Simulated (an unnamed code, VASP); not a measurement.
**Two plane-wave programs on Tl**

INCAR

```
SYSTEM = Tl
PREC = Accurate
ENCUT = 600
EDIFF = 1E-6
ISMEAR = 0
SIGMA = 0.1
LREAL = .FALSE.
LASPH = .TRUE.
NELM = 60
ALGO = Fast
ISIF = 3
LWAVE = .FALSE.
LCHARG = .FALSE.
GGA = PE
IBRION = 2
NSW = 80
EDIFFG = -0.01
```

File KPOINTS:

```
Automatic mesh
0
G
  12 12 4
  0 0 0
```

POSCAR

```
Tl
1.0
    3.4862626858      0.0000000000      0.0000000000
   -1.7431313429      3.0191920502      0.0000000000
    0.0000000000      0.0000000000     11.7241525092
Tl
4
Direct
    0.0000000000      0.0000000000      0.0000000000
    0.0000000000      0.0000000000      0.5000000000
    0.3333333333      0.6666666667      0.2500000000
    0.6666666667      0.3333333333      0.7500000000
```

Input for the unnamed code:

```yaml
crystal:
  lattice:
    - [3.4862626858, 0.0, 0.0]
    - [-1.7431313429, 3.0191920502, 0.0]
    - [0.0, 0.0, 11.7241525092]
  atoms:
    - { symbol: Tl, position: [0.0, 0.0, 0.0] }
    - { symbol: Tl, position: [0.0, 0.0, 0.5] }
    - { symbol: Tl, position: [0.3333333333, 0.6666666667, 0.25] }
    - { symbol: Tl, position: [0.6666666667, 0.3333333333, 0.75] }
basis:
  ecutwfc: 420
kpoints:
  mp_grid: { grid: [12, 12, 4] }
hamiltonian:
  xc: pbe
scf:
  occupations: { method: gaussian, width: 0.1 }
output:
  forces: true
  stress: true
  eigenvalues: true
relax:
  adjacent_minimum: "off"
  f_tol: 0.01
  max_steps: 60
  cell: { stress_tol: 0.1 }
```

Alike in both runs: task relaxation of cell and atoms; functional PBE; k mesh 12 × 12 × 4; occupations gaussian, width 0.1 eV; no spin polarisation.

|  | VASP | unnamed code |
| --- | --- | --- |
| version | VASP 6.6.1 | unnamed code |
| potentials or method | VASP PAW PBE potentials, release 64 (Tl_d) | scalar-relativistic, plane waves, PAW |
| plane-wave cutoff (eV) | 600 | 420 |
| valence electrons in the cell | 52 | 52 |

VASP gave:

```
gap on the k mesh at the Fermi level, each at its own relaxed structure (eV)  : none
relaxed volume (Å³/atom)                                                      : 31.20
relaxed length of the cell vector where the two differ most in proportion (Å) : 11.463
```

Problem. What did the unnamed code give for the same quantities?

Solution. gap on the k mesh at the Fermi level, each at its own relaxed structure (eV): none; relaxed volume (Å³/atom): 31.17; relaxed length of the cell vector where the two differ most in proportion (Å): 11.489.

A gap of «none» marks a metal or a gap that the smearing closes.

Neither program's run includes spin-orbit coupling.

How long it took:

- unnamed code: 70 s of wall time on 1 thread of an Arm Neoverse V1, started by `dft run input.yaml --threads 1 --pin off --max-ram 2560MiB --backend cpu --events-out ev --progress --plain --runs-dir out`.

Each run was timed once on a host shared with other jobs, which can slow it. The unnamed code's time covers its whole relaxation, of 6 steps. The unnamed code was a development build. These times show the scale of the cost.
